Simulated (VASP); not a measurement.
Here is a VASP 6.6.1 calculation.

Contents of INCAR:

```
ALGO = Normal
EDIFF = 1E-7
EDIFFG = -0.01
ENCUT = 500
GGA = PE
GGA_COMPAT = F
IBRION = 2
ISIF = 3
ISMEAR = 1
LASPH = T
LCHARG = F
LREAL = F
LWAVE = F
NELM = 120
NELMIN = 4
NSW = 60
PREC = Accurate
SIGMA = 0.05
```

KPOINTS

```
k-points
0
Gamma
  5 5 5
```

File POSCAR:

```
BiTe
1.0
    4.3394060000      0.0000000000      0.0000000000
    1.6341910301      4.0199333465      0.0000000000
    1.6341910301      1.0997291888      3.8665824472
Bi Te
1 1
Direct
    0.5000000000      0.5000000000      0.5000000000
    0.0000000000      0.0000000000      0.0000000000
```

Potentials or basis: VASP PAW PBE potentials, release 64 (Bi_d, Te).

Launch:

```console
$ cat potpaw_PBE.64/Bi_d/POTCAR potpaw_PBE.64/Te/POTCAR > POTCAR
$ mpirun -np 1 vasp_std > vasp.out
```

(1) What does it give for the band gap on the k mesh?

(2) Estimate the relaxed cell.

Results:

(1) zero (an odd number of electrons rules out a gap without spin polarisation).

(2) a = 4.384 Å, b = 4.384 Å, c = 4.384 Å, α = 66.35°, β = 66.35°, γ = 66.35°.

Caveat: spin-orbit coupling is left out, which moves the levels of the heavy elements; an odd number of electrons without spin polarisation forces a metal; a magnetic or distorted state may lie lower.

Run time: the PBE cell relaxation behind this (2 atoms in its input) needed 1.9 min of wall time on one MPI rank of Intel Xeon 8481C. The host was shared, so the time is rough.
